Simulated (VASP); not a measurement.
A run of VASP 6.6.1 is set up as follows.

File INCAR:

```
PREC = Accurate
ENCUT = 400
EDIFF = 1E-6
ISMEAR = -1
SIGMA = 0.05
LREAL = Auto
LASPH = True
NELM = 120
ALGO = Normal
ISIF = 2
LWAVE = False
LCHARG = False
GGA = PS
NELECT = 260.0
ISYM = 0
NBANDS = 168
GGA_COMPAT = False
```

The input KPOINTS:

```
Automatic mesh
0
Gamma
  1 1 1
  0.25 0.25 0.25
```

POSCAR

```
GaSi62
1.0
   10.8655790000      0.0000000000      0.0000000000
    0.0000000000     10.8655790000      0.0000000000
    0.0000000000      0.0000000000     10.8655790000
Si Ga
62 1
Direct
    0.9994460000      0.9995190000      0.9994160000
    0.0001510000      0.0001990000      0.5007390000
    0.0001400000      0.5008250000      0.0001360000
    0.9998890000      0.4996790000      0.4995980000
    0.5007540000      0.0002060000      0.0001590000
    0.4995740000      0.9999620000      0.4995950000
    0.4995600000      0.4997030000      0.9998860000
    0.1242870000      0.1243430000      0.1242840000
    0.1260780000      0.1261380000      0.6246180000
    0.1260600000      0.6246940000      0.1260830000
    0.1238250000      0.6250560000      0.6249970000
    0.6246200000      0.1261830000      0.1260750000
    0.6250230000      0.1238570000      0.6249960000
    0.6249930000      0.6250800000      0.1238190000
    0.2498800000      0.2499720000      0.9997620000
    0.2515610000      0.2516540000      0.4987010000
    0.2482310000      0.7494710000      0.0004280000
    0.2524030000      0.7473330000      0.5017170000
    0.7494480000      0.2483280000      0.0004230000
    0.7472560000      0.2524660000      0.5016850000
    0.7493570000      0.7494180000      0.9980850000
    0.7511910000      0.7512590000      0.4918380000
    0.3748530000      0.3749040000      0.1245660000
    0.3778800000      0.3778860000      0.6195450000
    0.3732770000      0.8736500000      0.1254210000
    0.3731690000      0.8771860000      0.6250060000
    0.8735610000      0.3734020000      0.1254680000
    0.8771010000      0.3732430000      0.6250270000
    0.8742670000      0.8743270000      0.1236140000
    0.8741960000      0.8742570000      0.6233650000
    0.2498970000      0.9998200000      0.2498790000
    0.2482510000      0.0004860000      0.7494330000
    0.2515830000      0.4988030000      0.2515530000
    0.2524070000      0.5017480000      0.7472450000
    0.7494290000      0.0005170000      0.2482330000
    0.7493730000      0.9981340000      0.7493720000
    0.7472390000      0.5017810000      0.2524050000
    0.7511940000      0.4919370000      0.7511920000
    0.3748470000      0.1246460000      0.3748290000
    0.3732850000      0.1255260000      0.8735990000
    0.3778830000      0.6196350000      0.3778240000
    0.3731600000      0.6251230000      0.8770640000
    0.8735800000      0.1255250000      0.3733120000
    0.8742670000      0.1237030000      0.8742360000
    0.8770970000      0.6250950000      0.3731540000
    0.8741950000      0.6234660000      0.8741890000
    0.9997600000      0.2499710000      0.2498750000
    0.0004600000      0.2483410000      0.7494450000
    0.0004330000      0.7495020000      0.2482500000
    0.9980880000      0.7494170000      0.7493440000
    0.4987580000      0.2516910000      0.2516110000
    0.5017140000      0.2524240000      0.7472980000
    0.5016730000      0.7473780000      0.2523380000
    0.4918530000      0.7512930000      0.7511670000
    0.1245650000      0.3749390000      0.3748250000
    0.1254630000      0.3733920000      0.8735850000
    0.1254660000      0.8736460000      0.3732960000
    0.1236270000      0.8743040000      0.8742500000
    0.6194170000      0.3780870000      0.3780140000
    0.6250210000      0.3732670000      0.8771220000
    0.6250120000      0.8771840000      0.3731650000
    0.6234020000      0.8742720000      0.8742140000
    0.6383760000      0.6384550000      0.6383800000
```

Potentials or basis: VASP PAW PBE potentials, release 64 (Si, Ga_d).

Run with:

```console
$ cat potpaw_PBE.64/Si/POTCAR potpaw_PBE.64/Ga_d/POTCAR > POTCAR
$ mpirun -np 1 vasp_std > vasp.out
```

Question: Estimate the largest force.

Answer: 0.190 eV/Å.

Forces in eV/Å, atoms in the order of the input:
```
Si   0.005  0.003  0.006
Si   0.056  0.058 -0.169
Si   0.055 -0.170  0.057
Si   0.007  0.034  0.033
Si  -0.170  0.060  0.056
Si   0.037  0.010  0.033
Si   0.036  0.033  0.008
Si   0.012  0.015  0.013
Si  -0.038 -0.037  0.051
Si  -0.038  0.050 -0.039
Si   0.014 -0.009 -0.008
Si   0.051 -0.039 -0.037
Si  -0.010  0.016 -0.008
Si  -0.009 -0.009  0.014
Si  -0.007 -0.009  0.012
Si   0.039  0.037 -0.067
Si   0.006  0.025  0.009
Si  -0.037  0.020 -0.059
Si   0.023  0.007  0.010
Si   0.020 -0.035 -0.056
Si   0.004  0.003  0.033
Si   0.097  0.099  0.007
Si  -0.027 -0.026 -0.031
Si   0.058  0.056 -0.007
Si   0.112 -0.023  0.008
Si  -0.022 -0.026 -0.057
Si  -0.023  0.110  0.007
Si  -0.026 -0.023 -0.059
Si  -0.006 -0.004 -0.002
Si  -0.047 -0.047  0.027
Si  -0.008  0.012 -0.007
Si   0.006  0.012  0.023
Si   0.039 -0.068  0.039
Si  -0.037 -0.055  0.021
Si   0.024  0.009  0.007
Si   0.003  0.033  0.000
Si   0.019 -0.058 -0.035
Si   0.098  0.006  0.098
Si  -0.027 -0.030 -0.028
Si   0.113  0.006 -0.024
Si   0.056 -0.008  0.057
Si  -0.021 -0.061 -0.026
Si  -0.023  0.009  0.110
Si  -0.005 -0.001 -0.004
Si  -0.026 -0.059 -0.021
Si  -0.047  0.025 -0.047
Si   0.010 -0.009 -0.006
Si   0.008  0.005  0.020
Si   0.010  0.024  0.006
Si   0.032  0.003  0.002
Si  -0.067  0.039  0.039
Si  -0.055 -0.036  0.020
Si  -0.053  0.020 -0.034
Si   0.008  0.098  0.100
Si  -0.031 -0.028 -0.026
Si   0.008  0.112 -0.023
Si   0.008 -0.024  0.113
Si  -0.003 -0.004 -0.006
Si  -0.006  0.054  0.055
Si  -0.060 -0.022 -0.027
Si  -0.059 -0.026 -0.023
Si   0.024 -0.048 -0.048
Ga  -0.109 -0.109 -0.111
```

Caveat: the cell carries a net charge on a neutralising background, which shifts energy and pressure; the PAW data sets were made with another functional, which shifts forces and pressure a little.

The PBEsol single point behind this (63 atoms in its input) needed 17 min of wall time on one MPI rank of AMD EPYC 7R13 (Zen 3). The host was shared with other jobs, which can slow a run.
